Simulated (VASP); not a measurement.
# MgSc (Pm-3m) in VASP: single point with LDA

Aim: the single point of MgSc with LDA.

All numbers are computed with VASP 6.6.1; they aren't measurements. Logs are shortened: lines on timing, memory, paths and dates and some standing lists are left out, and cuts for length are marked.

## 1. The cell of the first run

The structure is cubic, space group Pm-3m (No. 221). The conventional cell has a = 3.596 Å, b = 3.596 Å, c = 3.596 Å, α = 90.00°, β = 90.00°, γ = 90.00°. Mg (site symmetry m-3m) has 8 Sc at 3.11 Å and 6 Mg at 3.60 Å within 4.1 Å. Sc (site symmetry m-3m) has 8 Mg at 3.11 Å and 6 Sc at 3.60 Å within 4.1 Å.

## 2. Single point, LDA

INCAR reads:

```
SYSTEM = MgSc
ALGO     = Normal         ! electronic algorithm
EDIFF    = 1E-6           ! SCF threshold, eV
ENCUT    = 600            ! plane-wave cutoff, eV
GGA_COMPAT= .FALSE.      
ISIF     = 2              ! what is computed and relaxed
ISMEAR   = -1             ! smearing method
LASPH    = .TRUE.         ! aspherical terms in the spheres
LCHARG   = .FALSE.        ! write CHGCAR
LREAL    = .FALSE.        ! projectors in reciprocal space
LWAVE    = .FALSE.        ! write WAVECAR
NBANDS   = 14             ! bands
NELM     = 120            ! most SCF steps
PREC     = Accurate       ! precision mode
SIGMA    = 0.15           ! smearing width, eV
```

KPOINTS reads:

```
k-points
0
G
  8 8 8
  0 0 0
```

POSCAR reads:

```
MgSc
1.0
    3.5964512400      0.0000000000      0.0000000000
    0.0000000000      3.5964512400      0.0000000000
    0.0000000000      0.0000000000      3.5964512400
Mg Sc
1 1
Direct
    0.0000000000      0.0000000000      0.0000000000
    0.5000000000      0.5000000000      0.5000000000
```

Potentials or basis: VASP PAW LDA potentials, release 64 (Mg, Sc_sv).

Run with:

```console
$ cat potpaw_LDA.64/Mg/POTCAR potpaw_LDA.64/Sc_sv/POTCAR > POTCAR
$ mpirun -np 1 vasp_std > vasp.out
```

OUTCAR:

```text
SYSTEM = MgSc
   EDIFF = 1E-6
   ENCUT = 600
   ISIF = 2
   ISMEAR = -1
   LASPH = .TRUE.
   LREAL = .FALSE.
   NELM = 120
   PREC = Accurate

 ion  position               nearest neighbor table
   1  0.000  0.000  0.000-   2 3.11   2 3.11   2 3.11   2 3.11   2 3.11   2 3.11   2 3.11   2 3.11

   2  0.500  0.500  0.500-   1 3.11   1 3.11   1 3.11   1 3.11   1 3.11   1 3.11   1 3.11   1 3.11

  LATTYP: Found a simple cubic cell.
 ALAT       =     3.5964512400

  Lattice vectors:

 A1 = (   3.5964512400,   0.0000000000,   0.0000000000)
 A2 = (   0.0000000000,   3.5964512400,   0.0000000000)
 A3 = (   0.0000000000,   0.0000000000,   3.5964512400)

Analysis of symmetry for initial positions (statically):
=====================================================================
 Subroutine PRICEL returns:
 Original cell was already a primitive cell.

 Routine SETGRP: Setting up the symmetry group for a
 simple cubic supercell.

 Subroutine GETGRP returns: Found 48 space group operations
 (whereof 48 operations were pure point group operations)
 out of a pool of 48 trial point group operations.

The static configuration has the point symmetry O_h .

Analysis of symmetry for dynamics (positions and initial velocities):
=====================================================================
 Subroutine PRICEL returns:
 Original cell was already a primitive cell.

 Routine SETGRP: Setting up the symmetry group for a
 simple cubic supercell.

 Subroutine GETGRP returns: Found 48 space group operations
 (whereof 48 operations were pure point group operations)
 out of a pool of 48 trial point group operations.

The dynamic configuration has the point symmetry O_h .

 Subroutine INISYM returns: Found 48 space group operations
 (whereof 48 operations are pure point group operations),
 and found     1 'primitive' translations

----------------------------------------------------------------------------------------

                                     Primitive cell

  volume of cell :      46.5182

  direct lattice vectors                    reciprocal lattice vectors
     3.596451240  0.000000000  0.000000000     0.278051872  0.000000000  0.000000000
     0.000000000  3.596451240  0.000000000     0.000000000  0.278051872  0.000000000
     0.000000000  0.000000000  3.596451240     0.000000000  0.000000000  0.278051872

  length of vectors
     3.596451240  3.596451240  3.596451240     0.278051872  0.278051872  0.278051872

  position of ions in fractional coordinates (direct lattice)
     0.000000000  0.000000000  0.000000000
     0.500000000  0.500000000  0.500000000

  ion indices of the primitive-cell ions
   primitive index   ion index
                 1           1
                 2           2

----------------------------------------------------------------------------------------

 KPOINTS: k-points

Automatic generation of k-mesh.
 Grid dimensions read from file:
 generate k-points for:    8    8    8

 Generating k-lattice:

  Cartesian coordinates                     Fractional coordinates (reciprocal lattice)
     0.034756484  0.000000000  0.000000000     0.125000000  0.000000000  0.000000000
     0.000000000  0.034756484  0.000000000     0.000000000  0.125000000  0.000000000
     0.000000000  0.000000000  0.034756484     0.000000000  0.000000000  0.125000000

  Length of vectors
     0.034756484  0.034756484  0.034756484

  Shift w.r.t. Gamma in fractional coordinates (k-lattice)
     0.000000000  0.000000000  0.000000000

 Subroutine IBZKPT returns following result:
 ===========================================

 Found     35 irreducible k-points:

 Following reciprocal coordinates:
            Coordinates               Weight
  0.000000  0.000000  0.000000      1.000000
  0.125000  0.000000  0.000000      6.000000
  0.250000  0.000000  0.000000      6.000000
  0.375000  0.000000  0.000000      6.000000
  0.500000  0.000000  0.000000      3.000000
  0.125000  0.125000  0.000000     12.000000
[... 16 lines left out ...]
  0.375000  0.375000  0.125000     24.000000
  0.500000  0.375000  0.125000     24.000000
 [... further k-points ...]
   k-points           NKPTS =     35   k-points in BZ     NKDIM =     35   number of bands    NBANDS=     14
   number of dos      NEDOS =    301   number of ions     NIONS =      2
   total plane-waves  NPLWV =  27000
   dimension x,y,z NGX =    30 NGY =   30 NGZ =   30
   dimension x,y,z NGXF=    60 NGYF=   60 NGZF=   60
   ions per type =               1   1
   NGX,Y,Z   is equivalent  to a cutoff of  13.87, 13.87, 13.87 a.u.
   NGXF,Y,Z  is equivalent  to a cutoff of  27.73, 27.73, 27.73 a.u.
 SYSTEM =  MgSc
   PREC   = accura    normal or accurate (medium, high low for compatibility)
   ISTART =      0    job   : 0-new  1-cont  2-samecut
   ICHARG =      2    charge: 1-file 2-atom 10-const
   ISPIN  =      1    spin polarized calculation?
   LNONCOLLINEAR =      F non collinear calculations
   LSORBIT =      F    spin-orbit coupling
   LASPH  =      T    aspherical Exc in radial PAW
   ENCUT  =  600.0 eV  44.10 Ry    6.64 a.u.   7.18  7.18  7.18*2*pi/ulx,y,z
   NELM   =    120;   NELMIN=  2; NELMDL= -5     # of ELM steps
   EDIFF  = 0.1E-05   stopping-criterion for ELM
   LREAL  =      F    real-space projection
   EDIFFG = 0.1E-04   stopping-criterion for IOM
   NSW    =      0    number of steps for IOM
   IBRION =     -1    ionic relax: 0-MD 1-quasi-New 2-CG
   NFREE  =      0    steps in history (QN), initial steepest desc. (CG)
   ISIF   =      2    stress and relaxation
   ISYM   =      2    0-nonsym 1-usesym 2-fastsym
   POTIM  = 0.5000    time-step for ionic-motion
   TEBEG  =    0.0;   TEEND  =   0.0 temperature during run
   PSTRESS=    0.0 pullay stress
   NELECT =      13.0000    total number of electrons
   NUPDOWN=      -1.0000    fix difference up-down
   EMIN   =  10.00;   EMAX   =-10.00  energy-range for DOS
   EFERMI =   0.00;   METHOD = LEGACY
   ISMEAR =    -1;   SIGMA  =   0.15  broadening in eV -4-tet -1-fermi 0-gaus
   EFERMI_NEDOS =   21; number of points for ismear=-14 and -15
   IALGO  =     38    algorithm
   IMIX   =      4    mixing-type and parameters
     AMIX     =   0.40;   BMIX     =  1.00
     AMIX_MAG =   1.60;   BMIX_MAG =  1.00
  volume/ion in A,a.u.               =      23.26       156.96
  Fermi-wavevector in a.u.,A,eV,Ry     =   1.070324  2.022618 15.586734  1.145593
  Thomas-Fermi vector in A             =   2.206030
   LORBIT       =      0    0 simple, 1 ext, 2 COOP (PROOUT), +10 PAW based schemes
   GGA     = CA    functional components
   LHFCALC =     F    Hartree Fock is set to
   AEXX    =    0.0000 exact exchange contribution
   IVDW    =     0    specifies the selected vdW correction
   LEPSILON=     F    determine dielectric tensor
   LRPA    =     F    only Hartree local field effects (RPA)
 non-spin polarized calculation
  energy-cutoff  :      600.00
  volume of cell :       46.52
 maximum number of plane-waves:      1596
 NGX is ok and might be reduce to    30

 number of electron      13.0000002 magnetization

 Free energy of the ion-electron system (eV)
  ---------------------------------------------------
  ext. energy  EPLUGINS =         0.00000000
  ---------------------------------------------------
  free energy    TOTEN  =        -8.73085150 eV

  energy without entropy =       -8.56309323  energy(sigma->0) =       -8.64697237

 E-fermi :   2.9597     XC(G=0):  -9.5382

 val. band max:        2.9394457172   @ k =   0.5000   0.3750   0.0000
 cond. band min:       3.0652377807   @ k =   0.2500   0.1250   0.0000
 fundamental gap:      0.1257920635
 Fermi energy:         2.9596884260

 k-point     1 :       0.0000    0.0000    0.0000
  band No.  band energies     occupation
      1     -46.2015      2.00000
      2     -25.1298      2.00000
      3     -25.1298      2.00000
      4     -25.1298      2.00000
      5      -2.9957      2.00000
      6       2.8266      1.41677
      7       2.8266      1.41677
      8       5.2977      0.00000
      9       5.2977      0.00000
     10       5.2977      0.00000
     11       8.1020      0.00000
     12       8.1020      0.00000
     13       8.1020      0.00000
     14      11.4383      0.00000

 k-point     2 :       0.1250    0.0000    0.0000
  band No.  band energies     occupation
      1     -46.2006      2.00000
      2     -25.1426      2.00000
      3     -25.1287      2.00000
      4     -25.1287      2.00000
      5      -2.7972      2.00000
      6       2.7538      1.59554
      7       2.9023      1.18898
      8       5.0690      0.00000
      9       5.0690      0.00000
     10       5.3168      0.00000
     11       7.2463      0.00000
     12       8.4831      0.00000
     13       8.4831      0.00000
     14      11.2167      0.00000

 k-point     3 :       0.2500    0.0000    0.0000
  band No.  band energies     occupation
      1     -46.1984      2.00000
      2     -25.1734      2.00000
      3     -25.1261      2.00000
      4     -25.1261      2.00000
      5      -2.2163      2.00000
      6       2.2830      1.97827
      7       3.0986      0.56733
      8       4.6441      0.00003
      9       4.6441      0.00003
     10       5.3635      0.00000
     11       6.2976      0.00000
     12       9.3734      0.00000
     13       9.3734      0.00000
     14      10.6606      0.00000

 k-point     4 :       0.3750    0.0000    0.0000
  band No.  band energies     occupation
      1     -46.1962      2.00000
      2     -25.2040      2.00000
      3     -25.1236      2.00000
      4     -25.1236      2.00000
      5      -1.2958      2.00000
      6       1.1967      1.99998
      7       3.3185      0.16753
      8       4.3137      0.00024
      9       4.3137      0.00024
     10       5.4112      0.00000
     11       6.1124      0.00000
     12      10.0818      0.00000
     13      10.4870      0.00000
     14      10.4870      0.00000

 k-point     5 :       0.5000    0.0000    0.0000
  band No.  band energies     occupation
      1     -46.1952      2.00000
      2     -25.2166      2.00000
      3     -25.1225      2.00000
      4     -25.1225      2.00000
      5      -0.1284      2.00000
      6      -0.0905      2.00000
      7       3.4183      0.08978
      8       4.1936      0.00053
      9       4.1936      0.00053
     10       5.4312      0.00000
     11       6.1738      0.00000
[... 276 lines left out ...]
 k-point    22 :       0.5000    0.2500    0.1250
  band No.  band energies     occupation
      1     -46.1913      2.00000
      2     -25.2097      2.00000
      3     -25.1631      2.00000
      4     -25.1309      2.00000
      5       0.3369      2.00000
      6       0.8937      2.00000
      7       3.2837      0.20678
      8       3.6781      0.01650
      9       4.5102      0.00006
     10       4.6950      0.00002
     11       6.1784      0.00000
     12       8.8415      0.00000
     13       9.0520      0.00000
     14      10.4613      0.00000

 k-point    23 :       0.3750    0.3750    0.1250
  band No.  band energies     occupation
      1     -46.1901      2.00000
      2     -25.1943      2.00000
      3     -25.1933      2.00000
      4     -25.1294      2.00000
      5       0.1943      2.00000
      6       2.0807      1.99431
      7       2.6188      1.81312
      8       3.6825      0.01603
      9       4.4924      0.00007
     10       4.6294      0.00003
     11       6.2847      0.00000
     12       7.5134      0.00000
     13       8.8903      0.00000
     14      10.4853      0.00000

 k-point    24 :       0.5000    0.3750    0.1250
  band No.  band energies     occupation
      1     -46.1892      2.00000
      2     -25.2059      2.00000
      3     -25.1923      2.00000
      4     -25.1282      2.00000
      5       0.6937      2.00000
      6       1.7341      1.99943
      7       2.7888      1.51516
      8       3.4253      0.08586
      9       4.6134      0.00003
     10       4.6479      0.00003
     11       6.1009      0.00000
     12       7.5857      0.00000
     13       8.2919      0.00000
     14      10.8862      0.00000

 [... further k-points ...]
[... 5 lines left out ...]
  --------------------------------------------------------------------------------------
  -------------------------------------------------------------------------------------
  Total       -1.0006267     -1.0006267     -1.0006267     -0.0000000     -0.0000000      0.0000000
  in kB      -34.4635616    -34.4635616    -34.4635616     -0.0000000     -0.0000000      0.0000000
  external PRESSURE =     -34.4635616 kB  Pullay stress =       0.0000000 kB

 VOLUME and BASIS-vectors are now :
 -----------------------------------------------------------------------------
  energy-cutoff  :      600.00
  volume of cell :       46.52
      direct lattice vectors                 reciprocal lattice vectors
     3.596451240  0.000000000  0.000000000     0.278051872  0.000000000  0.000000000
     0.000000000  3.596451240  0.000000000     0.000000000  0.278051872  0.000000000
     0.000000000  0.000000000  3.596451240     0.000000000  0.000000000  0.278051872

 POSITION                                       TOTAL-FORCE (eV/Angst)
 -----------------------------------------------------------------------------------
      0.00000      0.00000      0.00000         0.000000      0.000000      0.000000
      1.79823      1.79823      1.79823         0.000000      0.000000      0.000000
 -----------------------------------------------------------------------------------
    total drift:                                0.000000      0.000000      0.000000

  FREE ENERGIE OF THE ION-ELECTRON SYSTEM (eV)
  ---------------------------------------------------
  free  energy   TOTEN  =        -8.7308515000 eV

  energy  without entropy=       -8.5630932306  energy(sigma->0) =       -8.64697237
```

It took 22 s on 1 thread of Intel Xeon 8481C, shared host; peak memory 0.17 GiB.

Results:

```
Free energy            : -8.7309 eV
Pressure               : -3.4 GPa
Band gap on the k mesh : zero (an odd number of electrons rules out a gap without spin polarisation)
```

Levels at points of the mesh, in eV from the Fermi level:
| k point | band 4 | band 5 | band 6 | band 7 | band 8 | band 9 | band 10 | band 11 |
| --- | --- | --- | --- | --- | --- | --- | --- | --- |
| (0.00, 0.00, 0.00) | -28.09 | -5.96 | -0.13 | -0.13 | 2.34 | 2.34 | 2.34 | 5.14 |
| (0.50, 0.00, 0.00) | -28.08 | -3.09 | -3.05 | 0.46 | 1.23 | 1.23 | 2.47 | 3.21 |
| (0.50, 0.50, 0.00) | -28.07 | -2.20 | -0.42 | -0.28 | -0.28 | 1.54 | 1.54 | 3.03 |
| (0.50, 0.50, 0.50) | -28.16 | -0.98 | -0.98 | -0.98 | 2.99 | 2.99 | 2.99 | 3.07 |

Caveat: the cell stands under tension.

The gap in the log of VASP goes by the Fermi energy; the results here count the filled bands.